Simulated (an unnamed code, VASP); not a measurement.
# HfAl3N4: VASP beside the unnamed code

```
Hf Al N
1.0
    -2.14822    2.14822    4.17349
     2.14822   -2.14822    4.17349
     2.14822    2.14822   -4.17349
Hf Al N
1 3 4
Cartesian
  0.0000 0.0000 4.1735
  0.0000 0.0000 0.0000
  0.0000 2.1482 2.0867
  2.1482 0.0000 2.0867
  0.0000 0.0000 6.3964
  0.0000 0.0000 1.9506
  0.0000 2.1482 0.0000
  2.1482 0.0000 0.0000
```

Alike in both runs: functional PBE; k mesh 12 × 12 × 12; occupations gaussian, width 0.1 eV; no spin polarisation.

The unnamed code relaxed the structure, and its values are those at the end. VASP's run is a single point on that final structure, the one shown.

|  | VASP | unnamed code |
| --- | --- | --- |
| version | VASP 6.6.1 | unnamed code |
| potentials or method | VASP PAW PBE potentials, release 64 (Hf_pv, Al, N) | scalar-relativistic, plane waves, PAW |
| plane-wave cutoff (eV) | 520 | 420 |
| valence electrons in the cell | 39 | 55 |

The unnamed code gave:

```
gap on the k mesh at the Fermi level (eV) : none
pressure (GPa)                            : 0.0
rms of the force components (eV/Å)        : 0.001
```

**Question.** Which values does VASP return?

**Answer.** gap on the k mesh at the Fermi level (eV): none; pressure (GPa): -0.9; rms of the force components (eV/Å): 0.022.

A gap of «none» marks a metal or a gap that the smearing closes. VASP's potentials hold 39 valence electrons a cell and the unnamed code's 55, so a difference there can come from the potentials and not from the codes.

Neither program's run includes spin-orbit coupling.

Time and hardware:

|  | VASP | unnamed code |
| --- | --- | --- |
| wall time | not given | 108 s |
| run on | 1 core | 1 thread |
| processor | AMD EPYC 9R45 (Zen 5) | Intel Xeon Platinum 8375C (Ice Lake) |
| launch command | `mpirun -np 1 vasp_std > vasp.out` | `dft run input.yaml --threads 1 --pin off --max-ram 2560MiB --backend cpu --events-out ev --progress --plain --runs-dir out` |

Each time is that of a single run on a host shared with other jobs, which can slow it. The unnamed code's time covers its whole relaxation, of 5 steps. The unnamed code was a development build. These times show the scale of the cost.
